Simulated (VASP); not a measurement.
SrTiO3, 5 atoms in the cell. It takes space group Pm-3m (No. 221, cubic). Conventional cell: a = 3.892 Å, b = 3.892 Å, c = 3.892 Å, α = 90.00°, β = 90.00°, γ = 90.00°. Sr (site symmetry m-3m) has 12 O at 2.75 Å and 8 Ti at 3.37 Å within 3.6 Å. Within 2.6 Å of Ti (site symmetry m-3m) lie 6 O at 1.95 Å. O (site symmetry 4/mmm) has 2 Ti at 1.95 Å within 2.6 Å. 

| Quantity | Value |
| --- | --- |
| Program | VASP 6.6.1 |
| Task | single point |
| Functional | r2SCAN |
| Potentials or basis | VASP PAW PBE potentials, release 64 (Sr_sv, Ti_sv, O) |
| Cutoff | 520 eV |
| k mesh | 8 × 8 × 8 |
| Occupations | gaussian, width 0.02 eV |
| Spin | no spin polarisation |
| Dipole correction | no |
| Further INCAR settings | ALGO = Normal; EDIFF = 1e-07; NBANDS = 28 |

Potentials or basis: VASP PAW PBE potentials, release 64 (Sr_sv, Ti_sv, O).

The run is started by

```console
$ cat potpaw_PBE.64/Sr_sv/POTCAR potpaw_PBE.64/Ti_sv/POTCAR potpaw_PBE.64/O/POTCAR > POTCAR
$ cp INCAR.step1 INCAR
$ mpirun -np 1 vasp_std > vasp.out
$ cp INCAR.step2 INCAR
$ mpirun -np 1 vasp_std > vasp.out
```

Hardware: 1 thread of Intel(R) Xeon(R) Platinum 8488C (Sapphire Rapids) (shared host).

Problem. Estimate the wall time of this run.

Solution. Wall time 3.1 min on 1 thread of Intel(R) Xeon(R) Platinum 8488C (Sapphire Rapids) (shared host), peak memory 0.2 GiB. Counts: k points 35.
